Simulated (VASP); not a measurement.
# C26N (a cell with a defect) in VASP: notebook

C26N (a cell with a defect) is run at these levels: PBE; tasks: single point.

All numbers are computed with VASP 6.6.1; they aren't measurements. Logs are shortened: lines on timing, memory, paths and dates and some standing lists are left out, and cuts for length are marked.

### Step 1. The cell of the first run

The cell holds a defect, 27 atoms: a = 6.526 Å, b = 6.526 Å, c = 8.465 Å, α = 90.00°, β = 90.00°, γ = 120.00°.

### Step 2. Single point, PBE (atoms taken out, then relaxed in part)

INCAR

```
SYSTEM = C26N
ALGO = Normal ; EDIFF = 1E-6
ENCUT = 520 ; GGA = PE
ISIF = 2 ; ISMEAR = 0
LASPH = .TRUE. ; LCHARG = .FALSE.
LREAL = Auto ; LWAVE = .FALSE.
NBANDS = 74 ; NELM = 80
PREC = Accurate ; SIGMA = 0.1
```

KPOINTS

```
k-points
0
G
  4 4 3
  0 0 0
```

POSCAR

```
C26N
1.0
    4.9330655670     -4.2721600996      0.0000000000
   -6.1663319588     -2.1360800497      0.0000000000
    0.0000000000      0.0000000000     -8.4654494173
N C
1 26
Direct
    0.5583354792      0.8614366874      0.7500000000
    0.1483261377      0.7148675371      0.7500000000
    0.7415206408      0.5949099301      0.7500000000
    0.2864494340      0.4271564984      0.7500000000
    0.8538058148      0.2780162301      0.7500000000
    0.4315671612      0.1538503163      0.7500000000
   -0.0084853322     -0.0265298456      0.7500000000
    0.5704193574      0.8566768389      0.2500000000
    0.1417880627      0.7138448660      0.2500000000
    0.7132478474      0.5710106795      0.2500000000
    0.2847054797      0.4281331974      0.2500000000
    0.8560750370      0.2852139697      0.2500000000
    0.4275242501      0.1424081425      0.2500000000
   -0.0010772491     -0.0004862644      0.2500000000
    0.3362510647      0.6746400112      0.7500000000
    0.9087029703      0.5226246627      0.7500000000
    0.4902679894      0.4021591621      0.7500000000
    0.0386890393      0.2190840708      0.7500000000
    0.6083771959      0.0881492904      0.7500000000
    0.1923202069      0.9531209323      0.7500000000
    0.5227980770      0.6186206247      0.2500000000
    0.0941801368      0.4757360025      0.2500000000
    0.6656180074      0.3329263831      0.2500000000
    0.2370027551      0.1899933669      0.2500000000
    0.8084508144      0.0471258058      0.2500000000
    0.3799314541      0.9043084916      0.2500000000
    0.9513034060      0.7614786030      0.2500000000
```

Potentials or basis: VASP PAW PBE potentials, release 64 (N, C).

On the command line:

```sh
$ cat potpaw_PBE.64/N/POTCAR potpaw_PBE.64/C/POTCAR > POTCAR
$ mpirun -np 1 vasp_std > vasp.out
```

OUTCAR:

```text
SYSTEM = C26N
   EDIFF = 1E-6
   ENCUT = 520
   GGA = PE
   ISIF = 2
   ISMEAR = 0
   LASPH = .TRUE.
   LREAL = Auto
   NELM = 80
   PREC = Accurate

 ion  position               nearest neighbor table
   1  0.558  0.861  0.750-  19 1.35  15 1.35
   2  0.148  0.715  0.750-  15 1.38  20 1.43  16 1.43
   3  0.742  0.595  0.750-  16 1.39  17 1.49
   4  0.286  0.427  0.750-  17 1.42  15 1.48  18 1.50
   5  0.854  0.278  0.750-  18 1.44  16 1.45  19 1.45
   6  0.432  0.154  0.750-  19 1.42  20 1.45  17 1.47
   7  0.992  0.973  0.750-  20 1.38  18 1.47
   8  0.570  0.857  0.250-  25 1.42  21 1.42  26 1.42
   9  0.142  0.714  0.250-  22 1.42  27 1.42  26 1.42
  10  0.713  0.571  0.250-  21 1.42  27 1.42  23 1.42
  11  0.285  0.428  0.250-  21 1.42  24 1.42  22 1.42
  12  0.856  0.285  0.250-  25 1.42  22 1.42  23 1.42
  13  0.428  0.142  0.250-  23 1.42  26 1.42  24 1.42
[... 12 lines left out ...]
  26  0.380  0.904  0.250-  13 1.42   8 1.42   9 1.42
  27  0.951  0.761  0.250-  14 1.42  10 1.42   9 1.42

  LATTYP: Found a hexagonal cell.
 ALAT       =     6.5258323458
 C/A-ratio  =     1.2972214070

  Lattice vectors:

 A1 = (   4.9330655670,  -4.2721600996,   0.0000000000)
 A2 = (  -6.1663319588,  -2.1360800497,   0.0000000000)
 A3 = (   0.0000000000,   0.0000000000,  -8.4654494173)

Analysis of symmetry for initial positions (statically):
=====================================================================
 Subroutine PRICEL returns:
 Original cell was already a primitive cell.

 Routine SETGRP: Setting up the symmetry group for a
 hexagonal supercell.

 Subroutine GETGRP returns: Found  2 space group operations
 (whereof  1 operations were pure point group operations)
 out of a pool of 24 trial point group operations.

The static configuration has the point symmetry C_1 .
 The point group associated with its full space group is C_1h.

Analysis of symmetry for dynamics (positions and initial velocities):
=====================================================================
 Subroutine PRICEL returns:
 Original cell was already a primitive cell.

 Routine SETGRP: Setting up the symmetry group for a
 hexagonal supercell.

 Subroutine GETGRP returns: Found  2 space group operations
 (whereof  1 operations were pure point group operations)
 out of a pool of 24 trial point group operations.

The dynamic configuration has the point symmetry C_1 .
 The point group associated with its full space group is C_1h.

 Subroutine INISYM returns: Found  2 space group operations
[... 148 lines left out ...]
   ISIF   =      2    stress and relaxation
   ISYM   =      2    0-nonsym 1-usesym 2-fastsym
   POTIM  = 0.5000    time-step for ionic-motion
   TEBEG  =    0.0;   TEEND  =   0.0 temperature during run
   PSTRESS=    0.0 pullay stress
   NELECT =     109.0000    total number of electrons
   NUPDOWN=      -1.0000    fix difference up-down
   EMIN   =  10.00;   EMAX   =-10.00  energy-range for DOS
   EFERMI =   0.00;   METHOD = LEGACY
   ISMEAR =     0;   SIGMA  =   0.10  broadening in eV -4-tet -1-fermi 0-gaus
   EFERMI_NEDOS =   21; number of points for ismear=-14 and -15
   IALGO  =     38    algorithm
   IMIX   =      4    mixing-type and parameters
     AMIX     =   0.40;   BMIX     =  1.00
     AMIX_MAG =   1.60;   BMIX_MAG =  1.00
  volume/ion in A,a.u.               =      11.56        78.03
  Fermi-wavevector in a.u.,A,eV,Ry     =   1.152744  2.178370 18.079674  1.328819
  Thomas-Fermi vector in A             =   2.289393
   LORBIT       =      0    0 simple, 1 ext, 2 COOP (PROOUT), +10 PAW based schemes
   GGA     = PE    functional components
   LHFCALC =     F    Hartree Fock is set to
   AEXX    =    0.0000 exact exchange contribution
   IVDW    =     0    specifies the selected vdW correction
   LEPSILON=     F    determine dielectric tensor
   LRPA    =     F    only Hartree local field effects (RPA)
 non-spin polarized calculation
 Gauss-broadening in eV      SIGMA  =   0.10
  energy-cutoff  :      520.00
  volume of cell :      312.21
 maximum number of plane-waves:      8422
 NGX is ok and might be reduce to    50

 number of electron     108.9999998 magnetization

 Free energy of the ion-electron system (eV)
  ---------------------------------------------------
  ext. energy  EPLUGINS =         0.00000000
  ---------------------------------------------------
  free energy    TOTEN  =      -241.94487546 eV

  energy without entropy =     -241.93006483  energy(sigma->0) =     -241.93747015

 E-fermi :   1.8951     XC(G=0):  -8.6531

 val. band max:        1.7919173248   @ k =  -0.2500   0.2500   0.0000
 cond. band min:       1.9099248195   @ k =   0.5000   0.0000   0.3333
 fundamental gap:      0.1180074946
 Fermi energy:         1.8950654036

 k-point     1 :       0.0000    0.0000    0.0000
  band No.  band energies     occupation
      1     -17.4977      2.00000
      2     -16.9333      2.00000
      3     -15.3122      2.00000
      4     -13.8966      2.00000
      5     -13.6468      2.00000
      6     -13.6418      2.00000
[... 1369 lines left out ...]
     65       7.4194      0.00000
     66       8.1958      0.00000
 [bands above 66 left out]

------------------------ aborting loop because EDIFF is reached ----------------------------------------

  FORCE on cell =-STRESS in cart. coord.  units (eV):
  Direction    XX          YY          ZZ          XY          YZ          ZX
  --------------------------------------------------------------------------------------
  -------------------------------------------------------------------------------------
  Total        2.2807376    -20.1912115     -0.1091279    -19.3502986      0.0000000      0.0000000
  in kB       11.7039761   -103.6144880     -0.5600076    -99.2992068      0.0000000      0.0000000
  external PRESSURE =     -30.8235065 kB  Pullay stress =       0.0000000 kB

 VOLUME and BASIS-vectors are now :
 -----------------------------------------------------------------------------
  energy-cutoff  :      520.00
  volume of cell :      312.21
      direct lattice vectors                 reciprocal lattice vectors
     4.933065567 -4.272160100  0.000000000     0.057918202 -0.167195446  0.000000000
    -6.166331959 -2.136080050  0.000000000    -0.115836403 -0.133756357  0.000000000
     0.000000000  0.000000000 -8.465449417     0.000000000  0.000000000 -0.118127219

 POSITION                                       TOTAL-FORCE (eV/Angst)
 -----------------------------------------------------------------------------------
     -2.55760     -4.22540     -6.34909         0.017886     -0.010361      0.000000
     -3.67641     -2.16069     -6.34909        -0.004310      0.002280      0.000000
     -0.01044     -4.43867     -6.34909        -0.058199      0.000909      0.000000
     -1.22091     -2.13620     -6.34909        -0.006993      0.011603      0.000000
      2.49754     -4.24146     -6.34909        -0.002721     -0.003443      0.000000
      1.18026     -2.17236     -6.34909        -0.007399     -0.004947      0.000000
[... 19 lines left out ...]
     -3.70204     -3.55480     -2.11636         0.007068      0.002333      0.000000
     -0.00269     -5.69070     -2.11636         0.004302      0.005652      0.000000
 -----------------------------------------------------------------------------------
    total drift:                                0.001415      0.000317      0.000000

  FREE ENERGIE OF THE ION-ELECTRON SYSTEM (eV)
  ---------------------------------------------------
  free  energy   TOTEN  =      -241.9448754622 eV

  energy  without entropy=     -241.9300648309  energy(sigma->0) =     -241.93747015
```

stdout:

```text
POSCAR found type information on POSCAR N C
 POSCAR found :  2 types and      27 ions
 scaLAPACK will be used
 LDA part: xc-table for (Slater+PW92), standard interpolation
 POSCAR, INCAR and KPOINTS ok, starting setup
 FFT: planning ... GRIDC
 FFT: planning ... GRID_SOFT
 FFT: planning ... GRID
 WAVECAR not read
 entering main loop
```

Wall time 5.5 min (1 thread of AMD EPYC 9R45 (Zen 5), shared host); peak memory 0.51 GiB.

What came out:

| Item | Value |
| --- | --- |
| Free energy | -241.9449 eV |
| Pressure | -3.1 GPa |
| Largest force | 0.058 eV/Å |
| Band gap on the k mesh | zero (an odd number of electrons rules out a gap without spin polarisation) |

Forces on the atoms (eV/Å):
```
N    0.018 -0.010  0.000
C   -0.004  0.002  0.000
C   -0.058  0.001  0.000
C   -0.007  0.012  0.000
C   -0.003 -0.003  0.000
C   -0.007 -0.005  0.000
C   -0.009  0.047  0.000
C    0.006 -0.007  0.000
C   -0.008 -0.002  0.000
C   -0.009 -0.009  0.000
C    0.004  0.008  0.000
C    0.010 -0.004  0.000
C   -0.001  0.009  0.000
C   -0.001  0.005  0.000
C    0.028  0.016  0.000
C    0.013  0.006  0.000
C    0.012 -0.005  0.000
C    0.003 -0.003  0.000
C    0.007 -0.037  0.000
C    0.011 -0.027  0.000
C   -0.012 -0.004  0.000
C    0.004 -0.007  0.000
C   -0.002  0.004  0.000
C   -0.002  0.001  0.000
C   -0.003  0.005  0.000
C    0.007  0.002  0.000
C    0.004  0.006  0.000
```

Stress tensor (GPa, compression positive):
```
  1.17  -9.93   0.00
 -9.93 -10.36   0.00
  0.00   0.00  -0.06
```

Levels at points of the mesh, in eV from the Fermi level:
```csv
k point,band 50,band 51,band 52,band 53,band 54,band 55,band 56,band 57,band 58,band 59
"(0.00, 0.00, 0.00)",-2.94,-2.77,-2.36,-2.36,-0.53,-0.11,2.05,3.90,4.19,4.25
"(0.50, 0.00, 0.00)",-1.59,-1.16,-0.92,-0.87,-0.40,0.03,1.68,1.99,2.14,2.16
"(0.00, 0.50, 0.00)",-1.61,-1.26,-0.92,-0.88,-0.59,0.06,1.82,1.95,2.15,2.16
"(0.50, 0.50, 0.00)",-1.65,-0.99,-0.92,-0.75,-0.65,0.26,1.72,1.87,2.13,2.16
```

Caveat: the cell differs from its parent crystal (atoms taken out, then relaxed in part); an odd number of electrons without spin polarisation forces a metal; a magnetic or distorted state may lie lower.

[end of part 1 of 2]

The gap in the log of VASP goes by the Fermi energy; the results here count the filled bands.